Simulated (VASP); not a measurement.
Input of a VASP 6.6.1 run:

The input INCAR:

```
ALGO = Normal
EDIFF = 1E-6
EDIFFG = -0.005
ENCUT = 600
GGA = PS
IBRION = 2
ISIF = 3
ISMEAR = 0
LASPH = T
LCHARG = F
LREAL = F
LWAVE = F
NELM = 100
NSW = 100
PREC = Accurate
SIGMA = 0.1
```

File KPOINTS:

```
k-points
0
Gamma
  20 20 10
```

Contents of POSCAR:

```
Cr
1.0
    1.1470505050     -2.4670251200      0.0000000000
    1.1470505050      2.4670251200      0.0000000000
    0.0000000000      0.0000000000      4.0643107400
Cr
2
Direct
    0.1294674200      0.8705325800      0.7500000000
    0.8705325800      0.1294674200      0.2500000000
```

Potentials or basis: VASP PAW PBE potentials, release 64 (Cr_pv).

Launch:

```sh
$ cat potpaw_PBE.64/Cr_pv/POTCAR > POTCAR
$ mpirun -np 1 vasp_std > vasp.out
```

(1) What does it give for the relaxed cell?

(2) Estimate the relaxed volume.

(3) What does it give for the band gap on the k mesh?

Answers

(1) a = 2.657 Å, b = 2.657 Å, c = 4.180 Å, α = 90.00°, β = 90.00°, γ = 129.48°.

(2) 11.39 Å³/atom.

(3) zero (band 12 reaches 11.43 eV, above the bottom of band 13 at 10.45 eV).

Caveat: the PAW data sets were made with another functional, which shifts forces and pressure a little; the run has no spin polarisation.

The PBEsol cell relaxation behind this (2 atoms in its input) took 49 min (wall time) on one MPI rank of Intel Xeon Platinum 8375C (Ice Lake). The host was shared with other jobs.
